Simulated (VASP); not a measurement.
Input of a VASP 6.6.1 run:

INCAR

```
PREC = Accurate ; ENCUT = 630
EDIFF = 1E-6 ; ISMEAR = -1
SIGMA = 0.1 ; LREAL = F
LASPH = T ; NELM = 120
ALGO = Normal ; ISIF = 2
LWAVE = F ; LCHARG = T
LELF = T ; LVHAR = T
NBANDS = 27 ; GGA_COMPAT = F
```

KPOINTS

```
regular mesh
0
Gamma
  21 21 9
```

POSCAR

```
Cd
1.0
    2.9197877880      0.0000000000      0.0000000000
   -1.4598938940      2.5286103981      0.0000000000
    0.0000000000      0.0000000000      5.7125683469
Cd
2
Direct
    0.3333333333      0.6666666667      0.2500000000
    0.6666666667      0.3333333333      0.7500000000
```

Potentials or basis: VASP PAW LDA potentials, release 64 (Cd_sv_GW).

Launch:

```console
$ cat potpaw_LDA.64/Cd_sv_GW/POTCAR > POTCAR
$ mpirun -np 1 vasp_std > vasp.out
```

Estimate the pressure.

-2.6 GPa.

Estimate the band gap on the k mesh.

zero (bands 20 and 21 overlap by 4.80 eV).

Stress tensor (GPa, compression positive):
```
-2.53  0.00  0.00
 0.00 -2.53  0.00
 0.00  0.00 -2.75
```

The LDA single point behind this (2 atoms in its input) took 2.6 min (wall time) on one MPI rank of Intel Xeon Platinum 8488C (Sapphire Rapids). The host was shared, so the time is rough.
